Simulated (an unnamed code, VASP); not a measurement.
## FePt in VASP and in the unnamed code

The input INCAR:

```
SYSTEM = FePt
PREC = Accurate ; ENCUT = 690
EDIFF = 1E-6 ; ISMEAR = -1
SIGMA = 0.05 ; LREAL = .FALSE.
LASPH = .TRUE. ; NELM = 200
ALGO = Normal ; ISIF = 2
LWAVE = .FALSE. ; LCHARG = .TRUE.
ISPIN = 2 ; MAGMOM = 0 3
LORBIT = 11 ; NUPDOWN = 3.0
LMAXMIX = 4 ; GGA = PE
LELF = .TRUE. ; LVHAR = .TRUE.
NBANDS = 28 ; GGA_COMPAT = .FALSE.
```

Contents of KPOINTS:

```
regular mesh
0
G
  8 8 6
  0 0 0
```

POSCAR

```
FePt
1.0
    2.7235000000      0.0000000000      0.0000000000
    0.0000000000      2.7235000000      0.0000000000
    0.0000000000      0.0000000000      3.7200000000
Pt Fe
1 1
Direct
    0.5000000000      0.5000000000      0.5000000000
    0.0000000000      0.0000000000      0.0000000000
```

File input.yaml:

```yaml
crystal:
  lattice:
    - [2.7235, 0.0, 0.0]
    - [0.0, 2.7235, 0.0]
    - [0.0, 0.0, 3.72]
  atoms:
    - { symbol: Pt, position: [0.5, 0.5, 0.5] }
    - { symbol: Fe, position: [0.0, 0.0, 0.0], spin: 3.0 }
hamiltonian:
  xc: pbe
  pseudopotentials: { kind: paw }
magnetization:
  spin_polarized: true
  initial_magnetization: 3.0
  spin_locking: { lock_magnetization: hard }
kpoints:
  mp_grid: { grid: [8, 8, 6] }
scf:
  occupations: { method: fermi_dirac, width: 0.05 }
  lower_state_search: "off"
output:
  forces: true
  stress: true
  eigenvalues: true
  write_density: true
  write_potential: true
  elf: true
  volumetric_format: npy
```

Alike in both runs: task single point; functional PBE; k mesh 8 × 8 × 6; occupations fermi-dirac, width 0.05 eV; collinear spin; fixed moment 3 μB.

|  | VASP | unnamed code |
| --- | --- | --- |
| version | VASP 6.6.1 | unnamed code |
| potentials or method | VASP PAW PBE potentials, release 64 (Pt_sv_GW, Fe_sv) | unnamed-code PAW |
| plane-wave cutoff (eV) | 690 | 420 |
| valence electrons in the cell | 34 | 34 |

VASP gave:

```
pressure (GPa)                                                : 0.3
traceless stress, the component that is largest in VASP (GPa) : 2.07
net moment per atom (μB)                                      : 1.50
size of the moment on the site where the two differ most (μB) : 2.68
```

**Question.** Which values does the unnamed code return?

**Answer.** Pressure (GPa): 1.1; traceless stress, the component that is largest in VASP (GPa): 2.12; net moment per atom (μB): 1.50; size of the moment on the site where the two differ most (μB): 2.78.

Site moments also hang on the region over which each program counts them.

Neither program's run includes spin-orbit coupling.

Time and hardware:

|  | VASP | unnamed code |
| --- | --- | --- |
| wall time | not given | 3 s |
| run on | 1 core | 2 threads |
| processor | Intel Xeon 6975P-C (Granite Rapids) | Arm Neoverse V2 |
| launch command | `mpirun -np 1 vasp_std > vasp.out` | `dft run input.yaml --threads 2 --pin off --max-ram 5632MiB --backend cpu --events-out ev --progress --plain --runs-dir out` |

Each run was timed once on a shared host, so it is rough. A time includes anything else that the run computed. The unnamed code was a development build. These times show the scale of the cost.
